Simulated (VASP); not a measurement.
Wanted: the native input for a VASP 6.6.1 run.

```yaml
Task: single point
Functional: PBE
Potentials_or_basis: VASP PAW PBE potentials, release 64 (Li_sv, Sn_d)
Cutoff: 520 eV
k_mesh: 4 × 6 × 2
Occupations: gaussian, width 0.1 eV
Spin: no spin polarisation
Dipole_correction: no
Further_INCAR_settings: ALGO = Fast; EDIFF = 1e-06; NBANDS = 40
```

The structure of LiSn2 lies in POSCAR:

```
LiSn2
1.0
    4.9250735038      0.0000000000      0.0000000000
    0.0000000000      3.2290794572      0.0000000000
   -3.3841993486      0.0000000000      9.4001006734
Li Sn
2 4
Direct
    0.5000000000      0.9961088823      0.7500000000
    0.5000000000      0.0038911177      0.2500000000
    0.8234319955      0.4918426139      0.0879787036
    0.8234319955      0.5081573861      0.5879787036
    0.1765680045      0.5081573861      0.9120212964
    0.1765680045      0.4918426139      0.4120212964
```

These files were run (other wordings do the same):

INCAR

```
SYSTEM = LiSn2
PREC = Accurate
ENCUT = 520
EDIFF = 1E-6
ISMEAR = 0
SIGMA = 0.1
LREAL = .False.
LASPH = .True.
NELM = 60
ALGO = Fast
ISIF = 2
LWAVE = .False.
LCHARG = .False.
GGA = PE
NBANDS = 40
```

KPOINTS

```
regular mesh
0
Gamma
  4 6 2
  0 0 0
```

Potentials or basis: VASP PAW PBE potentials, release 64 (Li_sv, Sn_d).

The run is started by

```console
$ cat potpaw_PBE.64/Li_sv/POTCAR potpaw_PBE.64/Sn_d/POTCAR > POTCAR
$ mpirun -np 1 vasp_std > vasp.out
```

It gave:

| Item | Value |
| --- | --- |
| Largest force | 0.278 eV/Å |
| Band gap on the k mesh | zero (bands 31 and 32 overlap by 4.23 eV) |

Caveat: spin-orbit coupling is left out, which moves the levels of the heavy elements.

Wall time 10 min on 1 thread of Intel(R) Xeon(R) Platinum 8488C (Sapphire Rapids) (shared host), peak memory 0.31 GiB.
